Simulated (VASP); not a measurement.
Runs of VASP 6.6.1 on KCl. The structure is that of space group I4/mmm (No. 139), or close to it. The cells are those of the table. 

```tsv
level	cell	smearing	gap on the mesh (eV)	pressure (GPa)
r2SCAN	a = 4.447, b = 4.378, c = 4.378 Å, angles 61.1, 59.5, 59.5°, 2 atoms	gaussian 0.01 eV	5.92	0.7
PBE	a = 4.359, b = 4.359, c = 4.185 Å, angles 61.3, 61.3, 57.4°, 2 atoms	fermi-dirac 0.02 eV	5.50	(b)
PBE	a = 4.447, b = 4.378, c = 4.378 Å, angles 61.1, 59.5, 59.5°, 2 atoms	fermi-dirac 0.02 eV	5.28	1.6
r2SCAN	a = 4.359, b = 4.359, c = 4.185 Å, angles 61.3, 61.3, 57.4°, 2 atoms	gaussian 0.01 eV	(a)	(c)
```

Alike in all rows: task single point; potentials or basis VASP PAW PBE potentials, release 64 (K_sv, Cl); no spin polarisation; k mesh 8 × 8 × 8; cutoff (eV) 520.

Question: Estimate the missing entries.

Answer: (a) 6.14; (b) 4.0; (c) 3.1.

Caveats: the PAW data sets were made with another functional, which shifts forces and pressure a little (at least some runs); the cell stands under pressure (at least some runs).

A k mesh can miss the band edges.

Wall time of the runs with 2 atoms in the input: PBE single point (2 runs), 19 to 29 s each; r2SCAN single point (2 runs), 80 s to 2.3 min each. They ran on one MPI rank of Intel Xeon Platinum 8559C (Emerald Rapids). Each time covers all that its run computed. The hosts were shared, so the times are rough.
